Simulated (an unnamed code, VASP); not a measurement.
**One calculation of CdTe3, two programs**

```xyz
4
Lattice="-3.1325 3.1325 3.1325 3.1325 -3.1325 3.1325 3.1325 3.1325 -3.1325" Properties=species:S:1:pos:R:3 pbc="T T T"
Cd    0.0000    0.0000    0.0000
Te    0.0000    3.1325    0.0000
Te    3.1325    0.0000    0.0000
Te    0.0000    0.0000    3.1325
```

Alike in both runs: functional PBE; k mesh 8 × 8 × 8; occupations gaussian, width 0.1 eV; no spin polarisation.

The unnamed code relaxed the structure, and its values are those at the end. VASP's run is a single point on that final structure, the one shown.

|  | VASP | unnamed code |
| --- | --- | --- |
| version | VASP 6.6.1 | unnamed code |
| potentials or method | VASP PAW PBE potentials, release 64 (Cd, Te) | scalar-relativistic, plane waves, PAW |
| plane-wave cutoff (eV) | 520 | 420 |
| valence electrons in the cell | 30 | 68 |

|  | VASP | unnamed code | unnamed code less VASP |
| --- | --- | --- | --- |
| gap on the k mesh at the Fermi level (eV) | none | none | - |
| pressure (GPa) | 0.0 | 0.0 | -0.03 |

A gap of «none» marks a metal or a gap that the smearing closes. With one functional, cell and mesh, what is left measures potentials, basis and numerics. VASP's potentials hold 30 valence electrons a cell and the unnamed code's 68, so a difference there can come from the potentials and not from the codes.

Neither program's run includes spin-orbit coupling.

Time and hardware:

- unnamed code: 11 s of wall time on 1 thread of an Intel Xeon 6975P-C (Granite Rapids), started by `dft run input.yaml --threads 1 --pin off --max-ram 2560MiB --backend cpu --events-out ev --progress --plain --runs-dir out`.

Each time is that of a single run on a host shared with other jobs, which can slow it. The unnamed code's time covers its whole relaxation, of 3 steps. The unnamed code was a development build. These times show the scale of the cost.
